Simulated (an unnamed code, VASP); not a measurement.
## Two plane-wave programs on Si2W

File INCAR:

```
PREC = Accurate
ENCUT = 520
EDIFF = 1E-7
ISMEAR = 0
SIGMA = 0.15
LREAL = False
LASPH = True
NELM = 80
ALGO = Normal
ISIF = 2
LWAVE = False
LCHARG = False
GGA = PE
NBANDS = 18
```

File KPOINTS:

```
regular mesh
0
Gamma
  18 18 18
```

Contents of POSCAR:

```
Si2W
1.0
   -1.6641748970      1.6641748970      3.7029555634
    1.6641748970     -1.6641748970      3.7029555634
    1.6641748970      1.6641748970     -3.7029555634
Si W
2 1
Direct
    0.3557618575      0.3557618575      0.0000000000
    0.6442381425      0.6442381425      0.0000000000
    0.0000000000      0.0000000000      0.0000000000
```

Input for the unnamed code:

```yaml
crystal:
  lattice:
    - [-1.664174897, 1.664174897, 3.7029555634]
    - [1.664174897, -1.664174897, 3.7029555634]
    - [1.664174897, 1.664174897, -3.7029555634]
  atoms:
    - { symbol: Si, position: [0.3557618575, 0.3557618575, 0.0] }
    - { symbol: Si, position: [0.6442381425, 0.6442381425, 0.0] }
    - { symbol: W, position: [0.0, 0.0, 0.0] }
basis:
  ecutwfc: 420
kpoints:
  mp_grid: { grid: [18, 18, 18] }
hamiltonian:
  xc: pbe
  pseudopotentials: { kind: paw, paw: { folder: soft_1 } }
scf:
  occupations: { method: gaussian, width: 0.15 }
output:
  forces: true
  stress: true
  eigenvalues: true
```

Alike in both runs: task single point; functional PBE; k mesh 18 × 18 × 18; occupations gaussian, width 0.15 eV; no spin polarisation.

```csv
,VASP,unnamed code
version,VASP 6.6.1,unnamed code
potentials or method,"VASP PAW PBE potentials, release 64 (Si, W_sv)","scalar-relativistic, plane waves, PAW"
plane-wave cutoff (eV),520,420
valence electrons in the cell,22,22
```

|  | VASP | unnamed code | unnamed code less VASP |
| --- | --- | --- | --- |
| gap on the k mesh at the Fermi level (eV) | none | none | - |
| pressure (GPa) | 12.4 | 12.5 | +0.05 |
| traceless stress, the component that is largest in VASP (GPa) | 33.98 | 34.19 | +0.207 |
| rms of the force components (eV/Å) | 2.668 | 2.684 | +0.0155 |

Atom by atom the forces differ by 0.016 eV/Å (rms over components). A gap of «none» marks a metal or a gap that the smearing closes.

Spin-orbit coupling is off throughout.

Time and hardware:

- unnamed code: 16 s of wall time on 2 threads of an Arm Neoverse N1, started by `dft run input.yaml --threads 2 --pin off --max-ram 4096MiB --backend cpu --events-out ev --progress --plain --runs-dir out`.

Each time is that of a single run on a shared host, so it is rough. A time includes anything else that the run computed. The unnamed code was a development build. These times show the scale of the cost.
